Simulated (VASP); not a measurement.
Wanted: the native input for a VASP 6.6.1 run.

```yaml
Task: single point
Functional: PBE
Potentials_or_basis: VASP PAW PBE potentials, release 64 (Ta_pv, Ge_d)
Cutoff: 500 eV
k_mesh: 3 × 3 × 3
Occupations: gaussian, width 0.2 eV
Spin: no spin polarisation
Dipole_correction: no
Further_INCAR_settings: ALGO = Normal; EDIFF = 1e-06; NBANDS = 52
```

The structure of Ta4Ge3 lies in POSCAR:

```
Ta4Ge3
1.0
    2.8502458757      1.6455902236      4.8074903838
   -2.8502458757      1.6455902236      4.8074903838
    0.0000000000     -3.2911804472      4.8074903838
Ta Ge
4 3
Direct
    0.6559131358      0.1558961514      0.6559131358
    0.6559131358      0.6559131358      0.1558961514
    0.1558961514      0.6559131358      0.6559131358
    0.1559129950      0.1559129950      0.1559129950
    0.6559129421      0.6559129421      0.6559129421
    0.3363425035      0.3363425035      0.3363425035
   -0.0245212137     -0.0245212137     -0.0245212137
```

The cell was generated, and may not be a known phase.

The input as run:

INCAR

```
ALGO = Normal ; EDIFF = 1E-6
ENCUT = 500 ; GGA = PE
GGA_COMPAT = F ; ISIF = 2
ISMEAR = 0 ; LASPH = T
LCHARG = F ; LREAL = F
LWAVE = F ; NBANDS = 52
NELM = 120 ; PREC = Accurate
SIGMA = 0.2
```

KPOINTS

```
k-points
0
Gamma
  3 3 3
```

Potentials or basis: VASP PAW PBE potentials, release 64 (Ta_pv, Ge_d).

Run with:

```sh
$ cat potpaw_PBE.64/Ta_pv/POTCAR potpaw_PBE.64/Ge_d/POTCAR > POTCAR
$ mpirun -np 1 vasp_std > vasp.out
```

It gave:

| Property | Result |
| --- | --- |
| Pressure | 0.1 GPa |
| Largest force | 0.004 eV/Å |
| Band gap on the k mesh | zero (bands 43 and 44 overlap by 0.36 eV) |

Caveat: the k points lie up to 0.45 Å⁻¹ apart; spin-orbit coupling is left out, which moves the levels of the heavy elements.

Wall time 39 s on 1 thread of Intel Xeon 8481C, on a shared host, peak memory 0.26 GiB.
